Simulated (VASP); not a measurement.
Wanted: the native input for a VASP 6.6.1 run.

```
Task                   : single point
Functional             : PBE
Potentials or basis    : VASP PAW PBE potentials, release 64 (La, O)
Cutoff                 : 520 eV
k mesh                 : 6 × 6 × 4
Occupations            : gaussian, width 0.01 eV
Spin                   : no spin polarisation
Dipole correction      : no
Further INCAR settings : ALGO = Normal; EDIFF = 1e-07; NBANDS = 28
```

The structure of La2O3 lies in POSCAR:

```
La2O3
1.0
    3.9403183544      0.0000000000      0.0000000000
   -1.9701591772      3.4124157939      0.0000000000
    0.0000000000      0.0000000000      6.1888353370
La O
2 3
Direct
    0.3333333333      0.6666666667      0.2473923120
    0.6666666667      0.3333333333      0.7526076880
    0.0000000000      0.0000000000      0.0000000000
    0.3333333333      0.6666666667      0.6452844952
    0.6666666667      0.3333333333      0.3547155048
```

The input as run:

INCAR

```
SYSTEM = La2O3
ALGO     = Normal         ! electronic algorithm
EDIFF    = 1E-7           ! SCF threshold, eV
ENCUT    = 520            ! plane-wave cutoff, eV
GGA      = PE             ! functional
ISIF     = 2              ! what is computed and relaxed
ISMEAR   = 0              ! smearing method
LASPH    = .True.         ! aspherical terms in the spheres
LCHARG   = .False.        ! write CHGCAR
LREAL    = .False.        ! projectors in reciprocal space
LWAVE    = .False.        ! write WAVECAR
NBANDS   = 28             ! bands
NELM     = 60             ! most SCF steps
PREC     = Accurate       ! precision mode
SIGMA    = 0.01           ! smearing width, eV
```

KPOINTS

```
k-points
0
Gamma
  6 6 4
  0 0 0
```

Potentials or basis: VASP PAW PBE potentials, release 64 (La, O).

The run is started by

```bash
$ cat potpaw_PBE.64/La/POTCAR potpaw_PBE.64/O/POTCAR > POTCAR
$ mpirun -np 1 vasp_std > vasp.out
```

Results of the run:

| Property | Result |
| --- | --- |
| Pressure | -0.3 GPa |
| Largest force | 0.013 eV/Å |
| Band gap on the k mesh | 3.85 eV (least direct gap 3.98 eV) |

Caveat: spin-orbit coupling is left out, which moves the levels of the heavy elements.

Wall time 100 s on 1 thread of Intel(R) Xeon(R) Platinum 8488C (Sapphire Rapids) (shared host), peak memory 0.22 GiB.
